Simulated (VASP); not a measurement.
# Mg2CdS3 (P4/mmm) in VASP: a series of runs, part 2 of 2

VASP 6.6.1.

## 4. Relaxation of cell and atoms, PBE

This run uses another cell than the first one, of 24.66 Å³/atom.

INCAR

```
PREC = Accurate
ENCUT = 600
EDIFF = 1E-7
ISMEAR = 0
SIGMA = 0.15
LREAL = False
LASPH = True
NELM = 120
ALGO = Normal
ISIF = 3
LWAVE = False
LCHARG = False
GGA = PE
IBRION = 2
NSW = 36
EDIFFG = -0.08
GGA_COMPAT = False
NELMIN = 4
```

KPOINTS

```
Automatic mesh
0
Gamma
  3 3 1
```

POSCAR

```
Mg2CdS3
1.0
    3.5372018200      0.0000000000      0.0000000000
    0.0000000000      3.5372018200      0.0000000000
    0.0000000000      0.0000000000     11.8241848800
Mg Cd S
2 1 3
Direct
    0.5000000000      0.5000000000      0.8473602500
    0.5000000000      0.5000000000      0.1526397500
    0.5000000000      0.5000000000      0.5000000000
    0.0000000000      0.0000000000      0.0000000000
    0.0000000000      0.0000000000      0.7145522800
    0.0000000000      0.0000000000      0.2854477200
```

Potentials or basis: VASP PAW PBE potentials, release 64 (Mg, Cd, S).

Launch:

```
cat potpaw_PBE.64/Mg/POTCAR potpaw_PBE.64/Cd/POTCAR potpaw_PBE.64/S/POTCAR > POTCAR
mpirun -np 1 vasp_std > vasp.out
```

OUTCAR:

```text
PREC = Accurate
   ENCUT = 600
   EDIFF = 1E-7
   ISMEAR = 0
   LREAL = False
   LASPH = True
   NELM = 120
   ISIF = 3
   GGA = PE
   IBRION = 2
   NSW = 36
   EDIFFG = -0.08
   NELMIN = 4

 ion  position               nearest neighbor table
   1  0.500  0.500  0.847-   5 2.95   5 2.95   5 2.95   5 2.95   4 3.08   4 3.08   4 3.08   4 3.08
                             2 3.61
   2  0.500  0.500  0.153-   6 2.95   6 2.95   6 2.95   6 2.95   4 3.08   4 3.08   4 3.08   4 3.08
                             1 3.61
   3  0.500  0.500  0.500-
   4  0.000  0.000  0.000-   1 3.08   2 3.08   1 3.08   2 3.08   1 3.08   2 3.08   1 3.08   2 3.08

   5  0.000  0.000  0.715-   1 2.95   1 2.95   1 2.95   1 2.95
   6  0.000  0.000  0.285-   2 2.95   2 2.95   2 2.95   2 2.95

  LATTYP: Found a simple tetragonal cell.
 ALAT       =     3.5372018200
 C/A-ratio  =     3.3428075303

  Lattice vectors:

 A1 = (   3.5372018200,   0.0000000000,   0.0000000000)
 A2 = (   0.0000000000,   3.5372018200,   0.0000000000)
 A3 = (   0.0000000000,   0.0000000000,  11.8241848800)

Analysis of symmetry for initial positions (statically):
=====================================================================
 Subroutine PRICEL returns:
 Original cell was already a primitive cell.

 Routine SETGRP: Setting up the symmetry group for a
 simple tetragonal supercell.

 Subroutine GETGRP returns: Found 16 space group operations
 (whereof 16 operations were pure point group operations)
 out of a pool of 16 trial point group operations.

The static configuration has the point symmetry D_4h.

Analysis of symmetry for dynamics (positions and initial velocities):
=====================================================================
 Subroutine PRICEL returns:
 Original cell was already a primitive cell.

 Routine SETGRP: Setting up the symmetry group for a
 simple tetragonal supercell.

 Subroutine GETGRP returns: Found 16 space group operations
 (whereof 16 operations were pure point group operations)
 out of a pool of 16 trial point group operations.

The dynamic configuration has the point symmetry D_4h.

 Subroutine INISYM returns: Found 16 space group operations
 (whereof 16 operations are pure point group operations),
 and found     1 'primitive' translations

----------------------------------------------------------------------------------------

                                     Primitive cell

  volume of cell :     147.9418

  direct lattice vectors                    reciprocal lattice vectors
     3.537201820  0.000000000  0.000000000     0.282709342  0.000000000  0.000000000
     0.000000000  3.537201820  0.000000000     0.000000000  0.282709342  0.000000000
     0.000000000  0.000000000 11.824184880     0.000000000  0.000000000  0.084572426

  length of vectors
     3.537201820  3.537201820 11.824184880     0.282709342  0.282709342  0.084572426

  position of ions in fractional coordinates (direct lattice)
     0.500000000  0.500000000  0.847360250
     0.500000000  0.500000000  0.152639750
     0.500000000  0.500000000  0.500000000
     0.000000000  0.000000000  0.000000000
     0.000000000  0.000000000  0.714552280
     0.000000000  0.000000000  0.285447720

  ion indices of the primitive-cell ions
[... 28 lines left out ...]

 Subroutine IBZKPT returns following result:
 ===========================================

 Found      3 irreducible k-points:

 Following reciprocal coordinates:
            Coordinates               Weight
  0.000000  0.000000  0.000000      1.000000
  0.333333  0.000000  0.000000      4.000000
  0.333333  0.333333  0.000000      4.000000
   k-points           NKPTS =      3   k-points in BZ     NKDIM =      3   number of bands    NBANDS=     21
   number of dos      NEDOS =    301   number of ions     NIONS =      6
   total plane-waves  NPLWV =  75264
   dimension x,y,z NGX =    28 NGY =   28 NGZ =   96
   dimension x,y,z NGXF=    56 NGYF=   56 NGZF=  192
   ions per type =               2   1   3
   NGX,Y,Z   is equivalent  to a cutoff of  13.16, 13.16, 13.50 a.u.
   NGXF,Y,Z  is equivalent  to a cutoff of  26.32, 26.32, 26.99 a.u.
 SYSTEM =  unknown system
   PREC   = accura    normal or accurate (medium, high low for compatibility)
   ISTART =      0    job   : 0-new  1-cont  2-samecut
   ICHARG =      2    charge: 1-file 2-atom 10-const
   ISPIN  =      1    spin polarized calculation?
   LNONCOLLINEAR =      F non collinear calculations
   LSORBIT =      F    spin-orbit coupling
   LASPH  =      T    aspherical Exc in radial PAW
   ENCUT  =  600.0 eV  44.10 Ry    6.64 a.u.   7.06  7.06 23.62*2*pi/ulx,y,z
   NELM   =    120;   NELMIN=  4; NELMDL= -5     # of ELM steps
   EDIFF  = 0.1E-06   stopping-criterion for ELM
   LREAL  =      F    real-space projection
   EDIFFG = -.8E-01   stopping-criterion for IOM
   NSW    =     36    number of steps for IOM
   IBRION =      2    ionic relax: 0-MD 1-quasi-New 2-CG
   NFREE  =      1    steps in history (QN), initial steepest desc. (CG)
   ISIF   =      3    stress and relaxation
   ISYM   =      2    0-nonsym 1-usesym 2-fastsym
   POTIM  = 0.5000    time-step for ionic-motion
   TEBEG  =    0.0;   TEEND  =   0.0 temperature during run
   PSTRESS=    0.0 pullay stress
   NELECT =      34.0000    total number of electrons
   NUPDOWN=      -1.0000    fix difference up-down
   EMIN   =  10.00;   EMAX   =-10.00  energy-range for DOS
   EFERMI =   0.00;   METHOD = LEGACY
   ISMEAR =     0;   SIGMA  =   0.15  broadening in eV -4-tet -1-fermi 0-gaus
   EFERMI_NEDOS =   21; number of points for ismear=-14 and -15
   IALGO  =     38    algorithm
   IMIX   =      4    mixing-type and parameters
     AMIX     =   0.40;   BMIX     =  1.00
     AMIX_MAG =   1.60;   BMIX_MAG =  1.00
  volume/ion in A,a.u.               =      24.66       166.39
  Fermi-wavevector in a.u.,A,eV,Ry     =   1.002777  1.894973 13.681486  1.005561
  Thomas-Fermi vector in A             =   2.135286
   LORBIT       =      0    0 simple, 1 ext, 2 COOP (PROOUT), +10 PAW based schemes
   GGA     = PE    functional components
   LHFCALC =     F    Hartree Fock is set to
   AEXX    =    0.0000 exact exchange contribution
   IVDW    =     0    specifies the selected vdW correction
   LEPSILON=     F    determine dielectric tensor
   LRPA    =     F    only Hartree local field effects (RPA)
 conjugate gradient relaxation of ions
 non-spin polarized calculation
 Gauss-broadening in eV      SIGMA  =   0.15
  energy-cutoff  :      600.00
  volume of cell :      147.94
 maximum number of plane-waves:      4938
   NGX = 15   NGY = 15   NGZ = 47

--------------------------------------- Ionic step        1  -------------------------------------------

 number of electron      33.9999999 magnetization

 Free energy of the ion-electron system (eV)
  ---------------------------------------------------
  ext. energy  EPLUGINS =         0.00000000
  ---------------------------------------------------
  free energy    TOTEN  =       -17.29612948 eV

  energy without entropy =      -17.21827804  energy(sigma->0) =      -17.25720376

------------------------ aborting loop because EDIFF is reached ----------------------------------------

  FORCE on cell =-STRESS in cart. coord.  units (eV):
  Direction    XX          YY          ZZ          XY          YZ          ZX
  --------------------------------------------------------------------------------------
  -------------------------------------------------------------------------------------
  Total       -8.7446853     -8.7446853     -4.3289754      0.0000000     -0.0000000     -0.0000000
  in kB      -94.7030301    -94.7030301    -46.8818576      0.0000000     -0.0000000     -0.0000000
  external PRESSURE =     -78.7626392 kB  Pullay stress =       0.0000000 kB
[... 101 lines left out ...]
  FREE ENERGIE OF THE ION-ELECTRON SYSTEM (eV)
  ---------------------------------------------------
  free  energy   TOTEN  =       -18.3265730203 eV

  energy  without entropy=      -18.2741104178  energy(sigma->0) =      -18.30034172

[... ionic steps 4 to 17 ...]

--------------------------------------- Ionic step       18  -------------------------------------------

 number of electron      34.0000007 magnetization

------------------------ aborting loop because EDIFF is reached ----------------------------------------
[... 75 lines left out ...]
--------------------------------------- Ionic step       20  -------------------------------------------

 number of electron      34.0000012 magnetization

 Free energy of the ion-electron system (eV)
  ---------------------------------------------------
  ext. energy  EPLUGINS =         0.00000000
  ---------------------------------------------------
  free energy    TOTEN  =       -18.73290958 eV

  energy without entropy =      -18.68356251  energy(sigma->0) =      -18.70823605

 E-fermi :   3.1027     XC(G=0):  -9.2183

 val. band max:        2.9962363230   @ k =   0.3333   0.3333   0.0000
 cond. band min:       3.3081115454   @ k =   0.3333   0.0000   0.0000
 fundamental gap:      0.3118752224
 Fermi energy:         3.1027131035

 k-point     1 :       0.0000    0.0000    0.0000
  band No.  band energies     occupation
      1     -11.2077      2.00000
      2     -10.5922      2.00000
      3     -10.2390      2.00000
      4      -4.7531      2.00000
      5      -4.4816      2.00000
      6      -3.9154      2.00000
[... 94 lines left out ...]
  FREE ENERGIE OF THE ION-ELECTRON SYSTEM (eV)
  ---------------------------------------------------
  free  energy   TOTEN  =       -18.7329095830 eV

  energy  without entropy=      -18.6835625129  energy(sigma->0) =      -18.70823605

 reached required accuracy - stopping structural energy minimisation
```

It took 9.9 min on 1 thread of Intel Xeon (Emerald Rapids), shared host; peak memory 0.27 GiB.

What came out:

```
Free energy                           : -18.7329 eV
Relaxed volume                        : 21.59 Å³/atom
Relaxed cell                          : a = 3.095 Å, b = 3.095 Å, c = 13.525 Å, α = 90.00°, β = 90.00°, γ = 90.00°
Space group after relaxing (to 0.1 Å) : P4/mmm (No. 123)
Energy gained by relaxing             : 239.5 meV/atom
Ionic steps                           : 20
Pressure after relaxing               : 0.0 GPa
Largest force after relaxing          : 0.026 eV/Å
Band gap on the k mesh                : zero (bands 17 and 18 overlap by 0.37 eV)
```

Forces in eV/Å, atoms in the order of the input:
```
Mg   0.000  0.000 -0.003
Mg   0.000  0.000  0.003
Cd   0.000  0.000  0.000
S    0.000  0.000  0.000
S    0.000  0.000 -0.026
S    0.000  0.000  0.026
```

The path:
| step | energy change (eV) | largest force (eV/Å) | pressure (GPa) | volume (Å³) |
| --- | --- | --- | --- | --- |
| 1 | 0.0000 | 0.4707 | -7.88 | 147.94 |
| 2 | -0.9792 | 0.2434 | -2.01 | 123.42 |
| 3 | -1.0304 | 0.1743 | 0.33 | 118.29 |
| 4 | -1.0311 | 0.1647 | 0.65 | 117.68 |
| 5 | -1.0792 | 0.2563 | 0.46 | 118.12 |
| 6 | -1.1057 | 0.5443 | 0.27 | 118.58 |
| 7 | -1.1072 | 0.6190 | 0.24 | 118.70 |
| 8 | -1.1598 | 0.5746 | 0.18 | 119.77 |
| 9 | -1.2678 | 0.2659 | 0.75 | 122.81 |
| 10 | -1.2733 | 0.3331 | 1.36 | 124.12 |
| 11 | -1.3021 | 0.2080 | -0.72 | 131.15 |
| 12 | -1.3028 | 0.2257 | -0.46 | 130.15 |
| 13 | -1.3189 | 0.2642 | -0.17 | 129.66 |
| 14 | -1.3290 | 0.3246 | 0.37 | 128.81 |
| 15 | -1.3373 | 0.3109 | 0.29 | 128.93 |
| 16 | -1.3598 | 0.2675 | 0.07 | 129.29 |
| 17 | -1.3926 | 0.1789 | -0.27 | 130.01 |
| 18 | -1.3933 | 0.1930 | -0.50 | 131.44 |
| 19 | -1.4056 | 0.1791 | -0.46 | 130.66 |
| 20 | -1.4368 | 0.0256 | -0.04 | 129.55 |

Final structure:
```cif
data_structure
_symmetry_space_group_name_H-M 'P 1'
_symmetry_Int_Tables_number 1
_cell_length_a 3.0950
_cell_length_b 3.0950
_cell_length_c 13.5249
_cell_angle_alpha 90.000
_cell_angle_beta 90.000
_cell_angle_gamma 90.000
_cell_volume 129.55
loop_
_atom_site_label
_atom_site_type_symbol
_atom_site_fract_x
_atom_site_fract_y
_atom_site_fract_z
_atom_site_occupancy
Mg1 Mg 0.50000 0.50000 0.86648 1
Mg2 Mg 0.50000 0.50000 0.13352 1
Cd1 Cd 0.50000 0.50000 0.50000 1
S1 S 0.00000 0.00000 0.00000 1
S2 S 0.00000 0.00000 0.75518 1
S3 S 0.00000 0.00000 0.24482 1
```

Caveat: the k points lie up to 0.68 Å⁻¹ apart in the final cell; semilocal functionals underestimate gaps, and a narrow one can read as zero.

## 5. Overview

```tsv
task	cell	k mesh	gap on the mesh (eV)	pressure (GPa)	largest force (eV/Å)
single point	a = 3.082, b = 3.082, c = 13.483 Å, 6 atoms, atomic positions A	3 × 3 × 1	none	0.2	0.04
single point	a = 5.372, b = 5.372, c = 5.036 Å, 6 atoms, atomic positions B	3 × 3 × 2	none	0.5	-
relaxation of cell and atoms	relaxed from a = 3.537, b = 3.537, c = 11.824 Å, 6 atoms, atomic positions C	3 × 3 × 1	none	0.0	0.03
```

Alike in all rows: level PBE; potentials or basis VASP PAW PBE potentials, release 64 (Mg, Cd, S); no spin polarisation; cutoff (eV) 600; smearing gaussian 0.15 eV.

Caveats: all runs use coarse meshes; semilocal functionals underestimate gaps, and a narrow one can read as zero.

Total energies depend on the potentials used, so only differences within one code and one set of settings carry meaning.

The gap in the log of VASP goes by the Fermi energy; the results here count the filled bands.